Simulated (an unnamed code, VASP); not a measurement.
GePt: VASP beside the unnamed code

```
Ge Pt
1.0
     3.20334    0.00000    0.00000
     0.00000    3.20334    0.00000
     0.00000    0.00000    3.16057
Ge Pt
1 1
Cartesian
  0.0000 0.0000 0.0000
  1.6017 1.6017 1.5803
```

Alike in both runs: functional PBE; k mesh 8 × 8 × 6; occupations gaussian, width 0.1 eV; no spin polarisation.

The unnamed code relaxed the structure, and its values are those at the end. VASP's run is a single point on that final structure, the one shown.

|  | VASP | unnamed code |
| --- | --- | --- |
| version | VASP 6.6.1 | unnamed code |
| potentials or method | VASP PAW PBE potentials, release 64 (Ge_d, Pt), cutoff 500 eV | scalar-relativistic, plane waves, PAW |
| valence electrons in the cell | 24 | 32 |

VASP gave:

- gap on the k mesh at the Fermi level (eV): none
- pressure (GPa): -0.1

Question: Which values does the unnamed code return?

Answer: gap on the k mesh at the Fermi level (eV): none; pressure (GPa): 0.0.

A gap of «none» marks a metal or a gap that the smearing closes. The functional is the same, so the differences come from potentials, cutoffs and numerics. VASP's potentials hold 24 valence electrons a cell and the unnamed code's 32, so a difference there can come from the potentials and not from the codes.

Spin-orbit coupling is off throughout.

Time and hardware:

- unnamed code: 29 s of wall time on 1 thread (processor not recorded), started by `dft run input.yaml --threads 1 --pin off --max-ram 1331MiB --backend cpu --events-out ev --progress --plain --runs-dir out`.

Each run was timed once on a host shared with other jobs, which can slow it. The unnamed code's time covers its whole relaxation, of 12 steps. The unnamed code was a development build.
